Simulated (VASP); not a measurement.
A run of VASP 6.6.1:

The input INCAR:

```
SYSTEM = MnO2
ALGO = Normal
EDIFF = 1E-6
ENCUT = 700
GGA = PE
GGA_COMPAT = .False.
ISIF = 2
ISMEAR = 0
ISPIN = 2
IVDW = 12
LASPH = .True.
LCHARG = .False.
LDAU = .True.
LDAUJ = 0 0
LDAUL = 2 -1
LDAUPRINT = 1
LDAUTYPE = 2
LDAUU = 3.9 0
LMAXMIX = 4
LORBIT = 11
LREAL = .False.
LWAVE = .False.
MAGMOM = 3.01 3.01 -0.08 -0.08 -0.08 -0.08
NBANDS = 40
NELM = 200
PREC = Accurate
SIGMA = 0.05
```

The input KPOINTS:

```
k-points
0
Gamma
  6 6 8
  0 0 0
```

File POSCAR:

```
MnO2
1.0
    4.4327138399      0.0000000000      0.0000000000
    0.0000000000      4.4327138399      0.0000000000
    0.0000000000      0.0000000000      2.9305703676
Mn O
2 4
Direct
    0.0000000000      0.0000000000      0.0000000000
    0.5000000000      0.5000000000      0.5000000000
    0.3058679518      0.3058679518      0.0000000000
    0.1941320482      0.8058679518      0.5000000000
    0.6941320482      0.6941320482      0.0000000000
    0.8058679518      0.1941320482      0.5000000000
```

Potentials or basis: VASP PAW PBE potentials, release 64 (Mn_sv, O).

The run is started by

```sh
$ cat potpaw_PBE.64/Mn_sv/POTCAR potpaw_PBE.64/O/POTCAR > POTCAR
$ mpirun -np 1 vasp_std > vasp.out
```

Hardware: 1 thread of Intel(R) Xeon(R) Platinum 8559C (Emerald Rapids), with other jobs on the host.

Q: How long does it take, and how much memory?

A: Wall time 4.4 min on 1 thread of Intel(R) Xeon(R) Platinum 8559C (Emerald Rapids), with other jobs on the host, peak memory 0.41 GiB. Counts: scf iterations 17, k points 50.
